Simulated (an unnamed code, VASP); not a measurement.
# One calculation of ScAlC4N4, two programs

```
Sc Al C N
1.0
     4.36573   -5.37410   -0.00690
     4.36573    5.37410   -0.00690
    -0.34843    0.00000    3.44279
Sc Al C N
1 1 4 4
Direct
  0.50000 0.50000 0.00000
  0.00000 0.00000 0.00000
  0.18637 0.81363 0.00000
  0.81363 0.18637 0.00000
  0.78592 0.78592 0.72797
  0.21408 0.21408 0.27203
  0.29527 0.70473 0.00000
  0.70473 0.29527 0.00000
  0.66826 0.66826 0.51875
  0.33174 0.33174 0.48125
```

Alike in both runs: functional PBE; k mesh 6 × 6 × 12; occupations gaussian, width 0.1 eV; no spin polarisation.

The unnamed code relaxed the structure, and its values are those at the end. VASP's run is a single point on that final structure, the one shown.

|  | VASP | unnamed code |
| --- | --- | --- |
| version | VASP 6.6.1 | unnamed code |
| potentials or method | VASP PAW PBE potentials, release 64 (Sc_sv, Al, C, N) | scalar-relativistic, plane waves, PAW |
| plane-wave cutoff (eV) | 520 | 420 |
| valence electrons in the cell | 50 | 50 |

The unnamed code gave:

| Quantity | Value |
| --- | --- |
| gap on the k mesh at the Fermi level (eV) | none |
| pressure (GPa) | 0.0 |
| rms of the force components (eV/Å) | 0.002 |

Question: Which values does VASP return?

Answer: gap on the k mesh at the Fermi level (eV): none; pressure (GPa): 0.5; rms of the force components (eV/Å): 0.172.

A gap of «none» marks a metal or a gap that the smearing closes. One of these differences is far larger than is usual between the two programs; its cause wasn't traced. The functional is the same, so the differences come from potentials, cutoffs and numerics.

Noted on VASP's run: the standard files for N, O and F lose accuracy on very short bonds.

How long it took:

|  | unnamed code | VASP |
| --- | --- | --- |
| wall time | 148 s | not given |
| run on | 1 thread | 1 core |
| processor | Intel Xeon at 2.8 GHz (Skylake/Cascade Lake) | Intel Xeon Platinum 8488C (Sapphire Rapids) |
| launch command | `dft run input.yaml --threads 1 --pin off --max-ram 2560MiB --backend cpu --events-out ev --progress --plain --runs-dir out` | `mpirun -np 1 vasp_std > vasp.out` |

Each run was timed once on a shared host, so it is rough. The unnamed code's time covers its whole relaxation, of 5 steps. The unnamed code was a development build.
